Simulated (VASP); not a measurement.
A run of VASP 6.6.1 is set up as follows.

INCAR

```
PREC = Accurate
ENCUT = 400
EDIFF = 1E-6
ISMEAR = 0
SIGMA = 0.1
LREAL = F
LASPH = T
NELM = 120
ALGO = Normal
ISIF = 2
LWAVE = F
LCHARG = F
LDIPOL = T
IDIPOL = 3
DIPOL = 0.5 0.5 0.493
GGA = CA
NBANDS = 25
GGA_COMPAT = F
NELMDL = -8
```

Contents of KPOINTS:

```
regular mesh
0
Gamma
  10 10 1
```

The input POSCAR:

```
Ti
1.0
    2.8293575038      0.0000000000      0.0000000000
    0.0000000000      2.8293575038      0.0000000000
    0.0000000000      0.0000000000     18.0013157547
Ti
3
Direct
    0.5000000000      0.5000000000      0.3888604642
    0.0000000000      0.0000000000      0.4925939731
    0.5000000000      0.5000000000      0.5963482665
```

Potentials or basis: VASP PAW LDA potentials, release 64 (Ti_sv).

The run is started by

```bash
$ cat potpaw_LDA.64/Ti_sv/POTCAR > POTCAR
$ mpirun -np 1 vasp_std > vasp.out
```

Q: What does it give for the band gap on the k mesh?

A: Zero (bands 18 and 19 overlap by 0.41 eV).

Q: What does it give for the largest force?

A: 0.009 eV/Å.

Forces in eV/Å, atoms in the order of the input:
```
Ti   0.000  0.000 -0.009
Ti   0.000  0.000  0.002
Ti   0.000  0.000  0.007
```

Cost: the LDA single point behind this (3 atoms in its input) took 64 s on one MPI rank of Intel Xeon 8481C. The host was shared, so the time is rough.
